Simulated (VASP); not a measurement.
# HfS2 in VASP: single point with PBE+D3(BJ)

Aim: the single point of HfS2 with PBE+D3(BJ).

Program: VASP 6.6.1. These are calculated values, not measurements. Logs are shortened: lines on timing, memory, paths and dates and some standing lists are left out, and cuts for length are marked.

### 1 The cell of the first run

The cell holds a slab with vacuum, 3 atoms: a = 3.618 Å, b = 3.618 Å, c = 23.980 Å, α = 90.00°, β = 90.00°, γ = 120.00°.

### 2 Single point, PBE+D3(BJ)

INCAR reads:

```
PREC     = Accurate       # precision mode
ENCUT    = 400            # plane-wave cutoff, eV
EDIFF    = 1E-6           # SCF threshold, eV
ISMEAR   = 0              # smearing method
SIGMA    = 0.04           # smearing width, eV
LREAL    = F              # projectors in reciprocal space
LASPH    = T              # aspherical terms in the spheres
NELM     = 120            # most SCF steps
ALGO     = Normal         # electronic algorithm
ISIF     = 2              # what is computed and relaxed
LWAVE    = F              # write WAVECAR
LCHARG   = F              # write CHGCAR
LDIPOL   = T            
IDIPOL   = 3            
DIPOL    = 0.5 0.5 0.376
GGA      = PE             # functional
IVDW     = 12             # dispersion correction
NBANDS   = 18             # bands
GGA_COMPAT= F            
NELMDL   = -8
```

KPOINTS reads:

```
regular mesh
0
Gamma
  12 12 1
```

POSCAR reads:

```
HfS2
1.0
    3.6178544499      0.0000000000      0.0000000000
   -1.8089272250      3.1331538608      0.0000000000
    0.0000000000      0.0000000000     23.9800000000
S Hf
2 1
Direct
    0.3333333333      0.6666666667      0.3156015424
    0.6666666667      0.3333333333      0.4368134568
    0.0000000000      0.0000000000      0.3762819010
```

Potentials or basis: VASP PAW PBE potentials, release 64 (S, Hf_pv).

On the command line:

```
> cat potpaw_PBE.64/S/POTCAR potpaw_PBE.64/Hf_pv/POTCAR > POTCAR
> mpirun -np 1 vasp_std > vasp.out
```

OUTCAR:

```text
PREC = Accurate
   ENCUT = 400
   EDIFF = 1E-6
   ISMEAR = 0
   LREAL = F
   LASPH = T
   NELM = 120
   ISIF = 2
   GGA = PE
   IVDW = 12
   NELMDL = -8
 IVDW          = 12

 ion  position               nearest neighbor table
   1  0.333  0.667  0.316-   3 2.55   3 2.55   3 2.55
   2  0.667  0.333  0.437-   3 2.54   3 2.54   3 2.54
   3  0.000  0.000  0.376-   2 2.54   2 2.54   2 2.54   1 2.55   1 2.55   1 2.55

  LATTYP: Found a hexagonal cell.
 ALAT       =     3.6178544499
 C/A-ratio  =     6.6282379051

  Lattice vectors:

 A1 = (   3.6178544499,   0.0000000000,   0.0000000000)
 A2 = (  -1.8089272250,   3.1331538608,   0.0000000000)
 A3 = (   0.0000000000,   0.0000000000,  23.9800000000)

Analysis of symmetry for initial positions (statically):
=====================================================================
 Subroutine PRICEL returns:
 Original cell was already a primitive cell.

 Routine SETGRP: Setting up the symmetry group for a
 hexagonal supercell.

 Subroutine GETGRP returns: Found  6 space group operations
 (whereof  6 operations were pure point group operations)
 out of a pool of 24 trial point group operations.

The static configuration has the point symmetry C_3v.

Analysis of symmetry for dynamics (positions and initial velocities):
=====================================================================
 Subroutine PRICEL returns:
 Original cell was already a primitive cell.

 Routine SETGRP: Setting up the symmetry group for a
 hexagonal supercell.

 Subroutine GETGRP returns: Found  6 space group operations
 (whereof  6 operations were pure point group operations)
 out of a pool of 24 trial point group operations.

The dynamic configuration has the point symmetry C_3v.

 Subroutine INISYM returns: Found  6 space group operations
 (whereof  6 operations are pure point group operations),
 and found     1 'primitive' translations

----------------------------------------------------------------------------------------

                                     Primitive cell

  volume of cell :     271.8204

  direct lattice vectors                    reciprocal lattice vectors
     3.617854450  0.000000000  0.000000000     0.276406918  0.159583609  0.000000000
    -1.808927225  3.133153861  0.000000000     0.000000000  0.319167218  0.000000000
     0.000000000  0.000000000 23.980000000     0.000000000  0.000000000  0.041701418

  length of vectors
     3.617854450  3.617854450 23.980000000     0.319167218  0.319167218  0.041701418

  position of ions in fractional coordinates (direct lattice)
     0.333333333  0.666666667  0.315601542
     0.666666667  0.333333333  0.436813457
     0.000000000  0.000000000  0.376281901

  ion indices of the primitive-cell ions
   primitive index   ion index
                 1           1
                 2           2
                 3           3

----------------------------------------------------------------------------------------

 KPOINTS: regular mesh

Automatic generation of k-mesh.
 Grid dimensions read from file:
 generate k-points for:   12   12    1

 Generating k-lattice:

  Cartesian coordinates                     Fractional coordinates (reciprocal lattice)
     0.023033910  0.013298634  0.000000000     0.083333333  0.000000000  0.000000000
     0.000000000  0.026597268  0.000000000     0.000000000  0.083333333  0.000000000
     0.000000000  0.000000000  0.041701418     0.000000000  0.000000000  1.000000000

  Length of vectors
     0.026597268  0.026597268  0.041701418

  Shift w.r.t. Gamma in fractional coordinates (k-lattice)
     0.000000000  0.000000000  0.000000000

 Subroutine IBZKPT returns following result:
 ===========================================

 Found     19 irreducible k-points:

 Following reciprocal coordinates:
            Coordinates               Weight
  0.000000  0.000000  0.000000      1.000000
  0.083333  0.000000  0.000000      6.000000
  0.166667  0.000000  0.000000      6.000000
  0.250000  0.000000  0.000000      6.000000
  0.333333 -0.000000  0.000000      6.000000
  0.416667  0.000000  0.000000      6.000000
[... 11 lines left out ...]
  0.333333  0.250000  0.000000     12.000000
  0.333333  0.333333  0.000000      2.000000
   k-points           NKPTS =     19   k-points in BZ     NKDIM =     19   number of bands    NBANDS=     18
   number of dos      NEDOS =    301   number of ions     NIONS =      3
   total plane-waves  NPLWV =  92160
   dimension x,y,z NGX =    24 NGY =   24 NGZ =  160
   dimension x,y,z NGXF=    48 NGYF=   48 NGZF=  320
   ions per type =               2   1
   NGX,Y,Z   is equivalent  to a cutoff of  11.03, 11.03, 11.09 a.u.
   NGXF,Y,Z  is equivalent  to a cutoff of  22.06, 22.06, 22.18 a.u.
 SYSTEM =  unknown system
   PREC   = accura    normal or accurate (medium, high low for compatibility)
   ISTART =      0    job   : 0-new  1-cont  2-samecut
   ICHARG =      2    charge: 1-file 2-atom 10-const
   ISPIN  =      1    spin polarized calculation?
   LNONCOLLINEAR =      F non collinear calculations
   LSORBIT =      F    spin-orbit coupling
   LASPH  =      T    aspherical Exc in radial PAW
   ENCUT  =  400.0 eV  29.40 Ry    5.42 a.u.   5.90  5.90 39.11*2*pi/ulx,y,z
   NELM   =    120;   NELMIN=  2; NELMDL= -8     # of ELM steps
   EDIFF  = 0.1E-05   stopping-criterion for ELM
   LREAL  =      F    real-space projection
   EDIFFG = 0.1E-04   stopping-criterion for IOM
   NSW    =      0    number of steps for IOM
   IBRION =     -1    ionic relax: 0-MD 1-quasi-New 2-CG
   NFREE  =      0    steps in history (QN), initial steepest desc. (CG)
   ISIF   =      2    stress and relaxation
   ISYM   =      2    0-nonsym 1-usesym 2-fastsym
   POTIM  = 0.5000    time-step for ionic-motion
   TEBEG  =    0.0;   TEEND  =   0.0 temperature during run
   PSTRESS=    0.0 pullay stress
   NELECT =      22.0000    total number of electrons
   NUPDOWN=      -1.0000    fix difference up-down
   EMIN   =  10.00;   EMAX   =-10.00  energy-range for DOS
   EFERMI =   0.00;   METHOD = LEGACY
   ISMEAR =     0;   SIGMA  =   0.04  broadening in eV -4-tet -1-fermi 0-gaus
   EFERMI_NEDOS =   21; number of points for ismear=-14 and -15
   IALGO  =     38    algorithm
   IMIX   =      4    mixing-type and parameters
     AMIX     =   0.40;   BMIX     =  1.00
     AMIX_MAG =   1.60;   BMIX_MAG =  1.00
  volume/ion in A,a.u.               =      90.61       611.44
  Fermi-wavevector in a.u.,A,eV,Ry     =   0.708144  1.338199  6.822890  0.501468
  Thomas-Fermi vector in A             =   1.794381
   LORBIT       =      0    0 simple, 1 ext, 2 COOP (PROOUT), +10 PAW based schemes
   GGA     = PE    functional components
   LHFCALC =     F    Hartree Fock is set to
   AEXX    =    0.0000 exact exchange contribution
   IVDW    =    12    specifies the selected vdW correction
   LEPSILON=     F    determine dielectric tensor
   LRPA    =     F    only Hartree local field effects (RPA)
 non-spin polarized calculation
 Gauss-broadening in eV      SIGMA  =   0.04
  energy-cutoff  :      400.00
  volume of cell :      271.82
 maximum number of plane-waves:      4964
 NGX is ok and might be reduce to    24
   NGX = 11   NGY = 11   NGZ = 79

 number of electron      22.0000009 magnetization

 dipolmoment           0.000000      0.000000     -0.000739 electrons x Angstroem

 Free energy of the ion-electron system (eV)
  ---------------------------------------------------
  ext. energy  EPLUGINS =         0.00000000
  ---------------------------------------------------
  free energy    TOTEN  =       -22.91891122 eV

  energy without entropy =      -22.91891122  energy(sigma->0) =      -22.91891122

 E-fermi :  -3.7993     XC(G=0):  -2.7821

 val. band max:       -3.9997252160   @ k =   0.0000   0.0000   0.0000
 cond. band min:      -2.7683912100   @ k =   0.5000   0.0000   0.0000
 fundamental gap:      1.2313340061
 Fermi energy:        -3.7993261872

 k-point     1 :       0.0000    0.0000    0.0000
  band No.  band energies     occupation
      1     -34.6476      2.00000
      2     -34.5349      2.00000
      3     -34.5349      2.00000
      4     -16.8536      2.00000
      5     -15.4604      2.00000
      6      -8.1140      2.00000
[... 10 lines left out ...]
     17       1.7263      0.00000
     18       1.9609      0.00000

 k-point     2 :       0.0833    0.0000    0.0000
  band No.  band energies     occupation
      1     -34.6450      2.00000
      2     -34.5484      2.00000
      3     -34.5379      2.00000
      4     -16.7724      2.00000
      5     -15.4650      2.00000
      6      -8.0238      2.00000
[... 10 lines left out ...]
     17       1.6834      0.00000
     18       2.1268      0.00000

 k-point     3 :       0.1667    0.0000    0.0000
  band No.  band energies     occupation
      1     -34.6379      2.00000
      2     -34.5851      2.00000
      3     -34.5462      2.00000
      4     -16.5442      2.00000
      5     -15.4767      2.00000
      6      -7.7820      2.00000
[... 10 lines left out ...]
     17       2.1462      0.00000
     18       2.5322      0.00000

 k-point     4 :       0.2500    0.0000    0.0000
  band No.  band energies     occupation
      1     -34.6361      2.00000
      2     -34.6268      2.00000
      3     -34.5575      2.00000
      4     -16.2184      2.00000
      5     -15.4848      2.00000
      6      -7.6241      2.00000
[... 270 lines left out ...]
      4     -15.4988      2.00000
      5     -15.4717      2.00000
      6      -7.9815      2.00000
[... 10 lines left out ...]
     17       3.8813      0.00000
     18       4.0873      0.00000

 k-point    18 :       0.3333    0.2500    0.0000
  band No.  band energies     occupation
      1     -34.6962      2.00000
      2     -34.6391      2.00000
      3     -34.6049      2.00000
      4     -15.4748      2.00000
      5     -15.3438      2.00000
      6      -8.0623      2.00000
[... 10 lines left out ...]
     17       3.8733      0.00000
     18       4.3106      0.00000

 k-point    19 :       0.3333    0.3333    0.0000
  band No.  band energies     occupation
      1     -34.6718      2.00000
      2     -34.6716      2.00000
      3     -34.6037      2.00000
      4     -15.3894      2.00000
      5     -15.3755      2.00000
      6      -7.7417      2.00000
[... 10 lines left out ...]
     17       3.9635      0.00000
     18       5.1577      0.00000

------------------------ aborting loop because EDIFF is reached ----------------------------------------

 vacuum level on the upper side and lower side of the slab       (xc-potential included)        -0.028        -0.012

 Edisp (eV)   -0.68605

 E8    (eV) :    -0.3149

  FORCE on cell =-STRESS in cart. coord.  units (eV):
  Direction    XX          YY          ZZ          XY          YZ          ZX
  --------------------------------------------------------------------------------------
  -------------------------------------------------------------------------------------
  Total      -0.21282    -0.21282    -0.13117     0.00000    -0.00000     0.00000
  in kB      -1.25439    -1.25439    -0.77316     0.00000    -0.00000     0.00000
  external pressure =       -1.09 kB  Pullay stress =        0.00 kB

 VOLUME and BASIS-vectors are now :
 -----------------------------------------------------------------------------
  energy-cutoff  :      400.00
  volume of cell :      271.82
      direct lattice vectors                 reciprocal lattice vectors
     3.617854450  0.000000000  0.000000000     0.276406918  0.159583609  0.000000000
    -1.808927225  3.133153861  0.000000000     0.000000000  0.319167218  0.000000000
     0.000000000  0.000000000 23.980000000     0.000000000  0.000000000  0.041701418

 POSITION                                       TOTAL-FORCE (eV/Angst)
 -----------------------------------------------------------------------------------
     -0.00000      2.08877      7.56812         0.000000      0.000000      0.051517
      1.80893      1.04438     10.47479        -0.000000     -0.000000     -0.019723
      0.00000      0.00000      9.02324        -0.000000      0.000000     -0.031793
 -----------------------------------------------------------------------------------
    total drift:                               -0.000000      0.000000      0.000703

  FREE ENERGIE OF THE ION-ELECTRON SYSTEM (eV)
  ---------------------------------------------------
  free  energy   TOTEN  =       -23.6049619694 eV

  energy  without entropy=      -23.6049619694  energy(sigma->0) =      -23.60496197

 vacuum level on the upper side and lower side of the slab         2.279         2.294
```

Wall time 1.9 min (1 thread of Intel Xeon (Emerald Rapids), shared host); peak memory 0.29 GiB.

Results:

- Free energy: -23.6050 eV
- Largest force: 0.052 eV/Å
- Band gap on the k mesh: 1.23 eV (least direct gap 2.08 eV)
- Dispersion energy per atom: -0.229 eV

Forces in eV/Å, atoms in the order of the input:
```
S    0.000  0.000  0.052
S    0.000  0.000 -0.020
Hf   0.000  0.000 -0.032
```

Caveat: spin-orbit coupling is left out, which moves the levels of the heavy elements.
